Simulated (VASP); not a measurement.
# TiH2 (I4/mmm) in VASP: further runs

Runs on TiH2. Level: LDA. Tasks: single point, relaxation of cell and atoms.

Program: VASP 6.6.1. These are calculated values, not measurements. Logs are shortened: lines on timing, memory, paths and dates and some standing lists are left out, and cuts for length are marked.

## Step 1: The cell of the first run

Symmetry: I4/mmm, No. 139, tetragonal system. Conventional cell: a = 3.153 Å, b = 3.153 Å, c = 4.102 Å, α = 90.00°, β = 90.00°, γ = 90.00°. Within 2.5 Å of Ti (site symmetry 4/mmm) lie 8 H at 1.88 Å. H (site symmetry -4m2) has 4 Ti at 1.88 Å and 6 H at 2.05 to 2.23 Å within 2.5 Å.

## Step 2: Single point, LDA

Input file INCAR:

```
SYSTEM = TiH2
ALGO     = Normal         ! electronic algorithm
EDIFF    = 1E-6           ! SCF threshold, eV
ENCUT    = 520            ! plane-wave cutoff, eV
ISIF     = 2              ! what is computed and relaxed
ISMEAR   = 0              ! smearing method
LASPH    = .True.         ! aspherical terms in the spheres
LCHARG   = .False.        ! write CHGCAR
LREAL    = .False.        ! projectors in reciprocal space
LWAVE    = .False.        ! write WAVECAR
NBANDS   = 14             ! bands
NELM     = 100            ! most SCF steps
PREC     = Accurate       ! precision mode
SIGMA    = 0.1            ! smearing width, eV
```

Input file KPOINTS:

```
k-points
0
Gamma
  18 18 18
  0 0 0
```

Input file POSCAR:

```
TiH2
1.0
   -1.5765791226      1.5765791226      2.0510990255
    1.5765791226     -1.5765791226      2.0510990255
    1.5765791226      1.5765791226     -2.0510990255
Ti H
1 2
Direct
    0.0000000000      0.0000000000      0.0000000000
    0.7500000000      0.2500000000      0.5000000000
    0.2500000000      0.7500000000      0.5000000000
```

Potentials or basis: VASP PAW LDA potentials, release 64 (Ti_sv, H).

Launch:

```sh
$ cat potpaw_LDA.64/Ti_sv/POTCAR potpaw_LDA.64/H/POTCAR > POTCAR
$ mpirun -np 1 vasp_std > vasp.out
```

OUTCAR:

```text
SYSTEM = TiH2
   EDIFF = 1E-6
   ENCUT = 520
   ISIF = 2
   ISMEAR = 0
   LASPH = .True.
   LREAL = .False.
   NELM = 100
   PREC = Accurate

 ion  position               nearest neighbor table
   1  0.000  0.000  0.000-   2 1.88   3 1.88   2 1.88   3 1.88   2 1.88   3 1.88   2 1.88   3 1.88

   2  0.750  0.250  0.500-   1 1.88   1 1.88   1 1.88   1 1.88
   3  0.250  0.750  0.500-   1 1.88   1 1.88   1 1.88   1 1.88

  LATTYP: Found a body centered tetragonal cell.
 ALAT       =     3.1531582452
 C/A-ratio  =     1.3009807095

  Lattice vectors:

 A1 = (  -1.5765791226,   1.5765791226,   2.0510990255)
 A2 = (   1.5765791226,  -1.5765791226,   2.0510990255)
 A3 = (   1.5765791226,   1.5765791226,  -2.0510990255)

Analysis of symmetry for initial positions (statically):
=====================================================================
 Subroutine PRICEL returns:
 Original cell was already a primitive cell.

 Routine SETGRP: Setting up the symmetry group for a
 body centered tetragonal supercell.

 Subroutine GETGRP returns: Found 16 space group operations
 (whereof 16 operations were pure point group operations)
 out of a pool of 16 trial point group operations.

The static configuration has the point symmetry D_4h.

Analysis of symmetry for dynamics (positions and initial velocities):
=====================================================================
 Subroutine PRICEL returns:
 Original cell was already a primitive cell.

 Routine SETGRP: Setting up the symmetry group for a
 body centered tetragonal supercell.

 Subroutine GETGRP returns: Found 16 space group operations
 (whereof 16 operations were pure point group operations)
 out of a pool of 16 trial point group operations.

The dynamic configuration has the point symmetry D_4h.

 Subroutine INISYM returns: Found 16 space group operations
 (whereof 16 operations are pure point group operations),
 and found     1 'primitive' translations

----------------------------------------------------------------------------------------

                                     Primitive cell

  volume of cell :      20.3929

  direct lattice vectors                    reciprocal lattice vectors
    -1.576579123  1.576579123  2.051099026     0.000000000  0.317142345  0.243771751
     1.576579123 -1.576579123  2.051099026     0.317142345  0.000000000  0.243771751
     1.576579123  1.576579123 -2.051099026     0.317142345  0.317142345  0.000000000

  length of vectors
     3.029556184  3.029556184  3.029556184     0.400004917  0.400004917  0.448507005

  position of ions in fractional coordinates (direct lattice)
     0.000000000  0.000000000  0.000000000
[... 89 lines left out ...]
   TEBEG  =    0.0;   TEEND  =   0.0 temperature during run
   PSTRESS=    0.0 pullay stress
   NELECT =      14.0000    total number of electrons
   NUPDOWN=      -1.0000    fix difference up-down
   EMIN   =  10.00;   EMAX   =-10.00  energy-range for DOS
   EFERMI =   0.00;   METHOD = LEGACY
   ISMEAR =     0;   SIGMA  =   0.10  broadening in eV -4-tet -1-fermi 0-gaus
   EFERMI_NEDOS =   21; number of points for ismear=-14 and -15
   IALGO  =     38    algorithm
   IMIX   =      4    mixing-type and parameters
     AMIX     =   0.40;   BMIX     =  1.00
     AMIX_MAG =   1.60;   BMIX_MAG =  1.00
  volume/ion in A,a.u.               =       6.80        45.87
  Fermi-wavevector in a.u.,A,eV,Ry     =   1.444192  2.729126 28.377523  2.085689
  Thomas-Fermi vector in A             =   2.562514
   LORBIT       =      0    0 simple, 1 ext, 2 COOP (PROOUT), +10 PAW based schemes
   GGA     = CA    functional components
   LHFCALC =     F    Hartree Fock is set to
   AEXX    =    0.0000 exact exchange contribution
   IVDW    =     0    specifies the selected vdW correction
   LEPSILON=     F    determine dielectric tensor
   LRPA    =     F    only Hartree local field effects (RPA)
 non-spin polarized calculation
 Gauss-broadening in eV      SIGMA  =   0.10
  energy-cutoff  :      520.00
  volume of cell :       20.39
 maximum number of plane-waves:       568
   NGX = 11   NGY = 11   NGZ = 11

 number of electron      14.0000000 magnetization

 Free energy of the ion-electron system (eV)
  ---------------------------------------------------
  ext. energy  EPLUGINS =         0.00000000
  ---------------------------------------------------
  free energy    TOTEN  =       -17.36515672 eV

  energy without entropy =      -17.36010538  energy(sigma->0) =      -17.36263105

 E-fermi :   8.1177     XC(G=0): -12.1293

 val. band max:        8.1134447159   @ k =   0.0000   0.0000   0.0000
 cond. band min:       8.1199626933   @ k =  -0.1111   0.2778   0.1111
 fundamental gap:      0.0065179774
 Fermi energy:         8.1176603440

 k-point     1 :       0.0000    0.0000    0.0000
  band No.  band energies     occupation
      1     -48.2935      2.00000
      2     -24.7215      2.00000
      3     -24.7215      2.00000
      4     -24.6896      2.00000
      5      -2.5731      2.00000
      6       7.7108      2.00000
      7       7.7108      2.00000
      8       8.1134      1.04754
      9       9.0989      0.00000
     10       9.4073      0.00000
     11      10.0099      0.00000
     12      23.1509      0.00000
     13      24.0277      0.00000
     14      24.0277      0.00000
[... 377 lines left out ...]
      1     -48.2639      2.00000
      2     -24.8998      2.00000
      3     -24.7541      2.00000
      4     -24.7206      2.00000
      5      -1.5027      2.00000
      6       4.8953      2.00000
      7       7.9888      1.93159
      8       8.3620      0.00055
      9       9.2725      0.00000
     10       9.9049      0.00000
     11      12.6501      0.00000
     12      18.9318      0.00000
     13      22.2531      0.00000
     14      23.7347      0.00000

 [... further k-points ...]
[... 5 lines left out ...]
  --------------------------------------------------------------------------------------
  -------------------------------------------------------------------------------------
  Total        0.0320441      0.0320441      0.0281082      0.0000000      0.0000000      0.0000000
  in kB        2.5175636      2.5175636      2.2083378      0.0000000      0.0000000      0.0000000
  external PRESSURE =       2.4144883 kB  Pullay stress =       0.0000000 kB

 VOLUME and BASIS-vectors are now :
 -----------------------------------------------------------------------------
  energy-cutoff  :      520.00
  volume of cell :       20.39
      direct lattice vectors                 reciprocal lattice vectors
    -1.576579123  1.576579123  2.051099026     0.000000000  0.317142345  0.243771751
     1.576579123 -1.576579123  2.051099026     0.317142345  0.000000000  0.243771751
     1.576579123  1.576579123 -2.051099026     0.317142345  0.317142345  0.000000000

 POSITION                                       TOTAL-FORCE (eV/Angst)
 -----------------------------------------------------------------------------------
      0.00000      0.00000      0.00000        -0.000000      0.000000      0.000000
      0.00000      1.57658      1.02555        -0.000000     -0.000000     -0.000000
      1.57658      0.00000      1.02555         0.000000      0.000000      0.000000
 -----------------------------------------------------------------------------------
    total drift:                                0.000000      0.000000      0.000000

  FREE ENERGIE OF THE ION-ELECTRON SYSTEM (eV)
  ---------------------------------------------------
  free  energy   TOTEN  =       -17.3651567213 eV

  energy  without entropy=      -17.3601053778  energy(sigma->0) =      -17.36263105
```

stdout:

```text
POSCAR found type information on POSCAR TiH
 POSCAR found :  2 types and       3 ions
 scaLAPACK will be used
 LDA part: xc-table for (Slater(with rela. corr.)+CA(PZ))
 , standard interpolation
 POSCAR, INCAR and KPOINTS ok, starting setup
 FFT: planning ... GRIDC
 FFT: planning ... GRID_SOFT
 FFT: planning ... GRID
 WAVECAR not read
 entering main loop
```

Run time: 42 s. Hardware: 1 thread of Intel Xeon 6975P-C (Granite Rapids), shared host; peak memory 0.24 GiB.

Results:

```yaml
Free_energy: -17.3652 eV
Pressure: 0.2 GPa
Band_gap_on_the_k_mesh: zero (bands 7 and 8 overlap by 0.73 eV)
```

Levels at points of the mesh, in eV from the Fermi level:
```
           k point  band 4  band 5  band 6  band 7  band 8  band 9  band 10  band 11
(0.00, 0.00, 0.00)  -32.81  -10.69   -0.41   -0.41    0.00    0.98     1.29     1.89
(0.50, 0.00, 0.00)  -32.86   -7.43   -5.00   -0.50    0.18    2.32     2.66     5.25
(0.50, 0.50, 0.00)  -32.95   -5.80   -5.41   -3.21    2.34    2.56     2.84     7.31
(0.50, 0.50, 0.50)  -33.05   -6.60   -4.20   -3.12    2.61    2.65     2.65     7.29
```

## Step 3: Relaxation of cell and atoms, LDA

Input file INCAR:

```
  ALGO = Normal
  EDIFF = 1E-6
  EDIFFG = -0.005
  ENCUT = 600
  IBRION = 2
  ISIF = 3
  ISMEAR = 0
  LASPH = T
  LCHARG = F
  LREAL = F
  LWAVE = F
  NELM = 100
  NSW = 100
  PREC = Accurate
  SIGMA = 0.1
```

Input file KPOINTS:

```
k-points
0
Gamma
  18 18 18
```

Input file POSCAR:

```
TiH2
1.0
   -1.5714794907      1.5714794907      2.0669868460
    1.5714794907     -1.5714794907      2.0669868460
    1.5714794907      1.5714794907     -2.0669868460
Ti H
1 2
Direct
    0.0000000000      0.0000000000      0.0000000000
    0.7500000000      0.2500000000      0.5000000000
    0.2500000000      0.7500000000      0.5000000000
```

Potentials or basis: VASP PAW LDA potentials, release 64 (Ti_sv, H).

Launch:

```sh
$ cat potpaw_LDA.64/Ti_sv/POTCAR potpaw_LDA.64/H/POTCAR > POTCAR
$ mpirun -np 1 vasp_std > vasp.out
```

It took 2 min on 1 thread of Intel Xeon 6975P-C (Granite Rapids), shared host; peak memory 0.26 GiB.

It converged, with:

* Free energy: -17.3665 eV
* Relaxed volume: 6.82 Å³/atom
* Relaxed cell: a = 3.032 Å, b = 3.032 Å, c = 3.032 Å, α = 117.26°, β = 117.26°, γ = 94.81°
* Space group after relaxing (to 0.1 Å): I4/mmm (No. 139)
* Energy gained by relaxing: 0.1 meV/atom
* Ionic steps: 8
* Pressure after relaxing: -0.1 GPa
* Band gap on the k mesh: zero (bands 7 and 8 overlap by 0.73 eV)

Stress tensor (GPa, compression positive):
```
-0.11  0.00  0.00
 0.00 -0.11  0.00
 0.00  0.00 -0.02
```

The path:
```csv
step,energy change (eV),largest force (eV/Å),pressure (GPa),volume (Å³)
1,0.0000,0.0000,0.24,20.42
2,-0.0001,0.0000,0.02,20.45
3,-0.0001,0.0000,-0.25,20.48
4,-0.0002,0.0000,-0.31,20.48
5,-0.0003,0.0000,-0.17,20.46
6,-0.0003,0.0000,-0.19,20.45
7,-0.0003,0.0000,-0.17,20.44
8,-0.0003,0.0000,-0.08,20.45
```

Final structure:
```
Ti H
1.0
    -1.57832    1.57832    2.05198
     1.57832   -1.57832    2.05198
     1.57832    1.57832   -2.05198
Ti H
1 2
Cartesian
  0.0000 0.0000 0.0000
  0.0000 1.5783 1.0260
  1.5783 0.0000 1.0260
```

Levels at points of the mesh, in eV from the Fermi level:
```csv
k point,band 4,band 5,band 6,band 7,band 8,band 9,band 10,band 11
"(0.00, 0.00, 0.00)",-32.81,-10.68,-0.41,-0.41,0.00,0.98,1.28,1.89
"(0.50, 0.00, 0.00)",-32.86,-7.42,-5.00,-0.50,0.18,2.31,2.65,5.23
"(0.50, 0.50, 0.00)",-32.96,-5.78,-5.42,-3.20,2.32,2.55,2.83,7.28
"(0.50, 0.50, 0.50)",-33.05,-6.59,-4.20,-3.11,2.60,2.64,2.64,7.27
```

## Step 4: Relaxation of cell and atoms, LDA

Input file INCAR:

```
SYSTEM = TiH2
PREC     = Accurate       ! precision mode
ENCUT    = 600            ! plane-wave cutoff, eV
EDIFF    = 1E-6           ! SCF threshold, eV
ISMEAR   = -1             ! smearing method
SIGMA    = 0.15           ! smearing width, eV
LREAL    = .FALSE.        ! projectors in reciprocal space
LASPH    = .TRUE.         ! aspherical terms in the spheres
NELM     = 100            ! most SCF steps
ALGO     = Normal         ! electronic algorithm
ISIF     = 3              ! what is computed and relaxed
LWAVE    = .FALSE.        ! write WAVECAR
LCHARG   = .FALSE.        ! write CHGCAR
IBRION   = 2              ! ionic algorithm
NSW      = 80             ! ionic steps
EDIFFG   = -0.001         ! ionic threshold
```

Input file KPOINTS:

```
Automatic mesh
0
G
  18 18 18
  0 0 0
```

Input file POSCAR:

```
TiH2
1.0
   -1.5765791226      1.5765791226      2.0510990255
    1.5765791226     -1.5765791226      2.0510990255
    1.5765791226      1.5765791226     -2.0510990255
Ti H
1 2
Direct
    0.0000000000      0.0000000000      0.0000000000
    0.7500000000      0.2500000000      0.5000000000
    0.2500000000      0.7500000000      0.5000000000
```

Launch:

```sh
$ cat potpaw_LDA.64/Ti_sv/POTCAR potpaw_LDA.64/H/POTCAR > POTCAR
$ mpirun -np 1 vasp_std > vasp.out
```

Run time: 8.3 min. Hardware: 1 thread of Intel Xeon Platinum 8488C (Sapphire Rapids), shared host; peak memory 0.28 GiB.

The run converged. Its results:

* Free energy: -17.4134 eV
* Relaxed volume: 6.85 Å³/atom
* Relaxed cell: a = 3.075 Å, b = 3.075 Å, c = 3.075 Å, α = 119.98°, β = 119.98°, γ = 90.04°
* Space group after relaxing (to 0.1 Å): Fm-3m (No. 225)
* Energy gained by relaxing: 2.7 meV/atom
* Ionic steps: 17
* Pressure after relaxing: 0.0 GPa
* Band gap on the k mesh: zero (bands 7 and 8 overlap by 0.52 eV)

The path:
| step | energy change (eV) | largest force (eV/Å) | pressure (GPa) | volume (Å³) |
| --- | --- | --- | --- | --- |
| 1 | 0.0000 | 0.0000 | 0.72 | 20.39 |
| 2 | -0.0013 | 0.0000 | 0.11 | 20.48 |
| 3 | -0.0026 | 0.0000 | -1.49 | 20.72 |
| 4 | -0.0034 | 0.0000 | -1.38 | 20.70 |
| 5 | -0.0054 | 0.0000 | -0.93 | 20.66 |
| 6 | -0.0076 | 0.0000 | -0.03 | 20.56 |
| 7 | -0.0079 | 0.0000 | 0.38 | 20.51 |
| 8 | -0.0079 | 0.0000 | 0.49 | 20.49 |
| 9 | -0.0080 | 0.0000 | 0.05 | 20.56 |
| 10 | -0.0080 | 0.0000 | 0.05 | 20.56 |
| 11 | -0.0080 | 0.0000 | 0.04 | 20.57 |
| 12 | -0.0080 | 0.0000 | -0.14 | 20.58 |
| 13 | -0.0080 | 0.0000 | -0.19 | 20.57 |
| 14 | -0.0080 | 0.0000 | 0.17 | 20.54 |
| 15 | -0.0080 | 0.0000 | 0.03 | 20.56 |
| 16 | -0.0080 | 0.0000 | 0.02 | 20.56 |
| 17 | -0.0080 | 0.0000 | 0.00 | 20.56 |

Final structure:
```cif
data_structure
_symmetry_space_group_name_H-M 'P 1'
_symmetry_Int_Tables_number 1
_cell_length_a 3.0748
_cell_length_b 3.0748
_cell_length_c 3.0748
_cell_angle_alpha 119.977
_cell_angle_beta 119.977
_cell_angle_gamma 90.041
_cell_volume 20.56
loop_
_atom_site_label
_atom_site_type_symbol
_atom_site_fract_x
_atom_site_fract_y
_atom_site_fract_z
_atom_site_occupancy
Ti1 Ti 0.00000 0.00000 0.00000 1
H1 H 0.75000 0.25000 0.50000 1
H2 H 0.25000 0.75000 0.50000 1
```

Levels at points of the mesh, in eV from the Fermi level:
```tsv
k point	band 5	band 6	band 7	band 8	band 9	band 10
(0.00, 0.00, 0.00)	-10.62	-0.28	-0.28	-0.27	0.90	1.65
(0.50, 0.00, 0.00)	-7.38	-4.98	-0.16	-0.15	2.50	2.50
(0.50, 0.50, 0.00)	-6.06	-5.00	-3.14	2.62	2.62	2.63
(0.50, 0.50, 0.50)	-6.06	-5.00	-3.14	2.62	2.63	2.63
```

## Step 5: The runs side by side

```csv
task,cell,cutoff (eV),smearing,gap on the mesh (eV),pressure (GPa),relaxed volume (Å³/atom)
single point,"a = 3.030 Å, angles 117.3, 117.3, 94.8°, 3 atoms",520,gaussian 0.1 eV,none,0.2,-
relaxation of cell and atoms,"relaxed from a = 3.035 Å, angles 117.6, 117.6, 94.2°, 3 atoms",600,gaussian 0.1 eV,none,-0.1,6.82
relaxation of cell and atoms,"relaxed from a = 3.030 Å, angles 117.3, 117.3, 94.8°, 3 atoms",600,fermi-dirac 0.15 eV,none,0.0,6.85
```

Alike in all rows: level LDA; potentials or basis VASP PAW LDA potentials, release 64 (Ti_sv, H); no spin polarisation; k mesh 18 × 18 × 18.

Total energies depend on the potentials used, so only differences within one code and one set of settings carry meaning.
